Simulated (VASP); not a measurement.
CO2, 12 atoms in the cell. It takes space group Pbca (No. 61, orthorhombic). Conventional cell: a = 6.106 Å, b = 6.106 Å, c = 6.725 Å, α = 90.00°, β = 90.00°, γ = 90.00°. C (site symmetry -1) has 2 O at 1.22 Å within 1.6 Å. O (site symmetry 1) has 1 C at 1.22 Å within 1.6 Å. 

```yaml
Program: VASP 6.6.1
Task: single point
Functional: PBE
Potentials_or_basis: VASP PAW PBE potentials, release 64 (C, O)
Cutoff: 520 eV
k_mesh: 4 × 4 × 4
Occupations: gaussian, width 0.05 eV
Spin: no spin polarisation
Dipole_correction: no
Further_INCAR_settings: ALGO = Normal; EDIFF = 1e-06; NBANDS = 44
```

Potentials or basis: VASP PAW PBE potentials, release 64 (C, O).

Command:

```bash
$ cat potpaw_PBE.64/C/POTCAR potpaw_PBE.64/O/POTCAR > POTCAR
$ mpirun -np 1 vasp_std > vasp.out
```

Hardware: 1 thread of Oxide Virtual Turin-like Processor (shared host).

Task: Estimate the wall time of this run.

Result: Run time: 3.4 min on 1 thread of Oxide Virtual Turin-like Processor, with other jobs on the host, peak memory 0.41 GiB. Counts: scf iterations 13, k points 27.
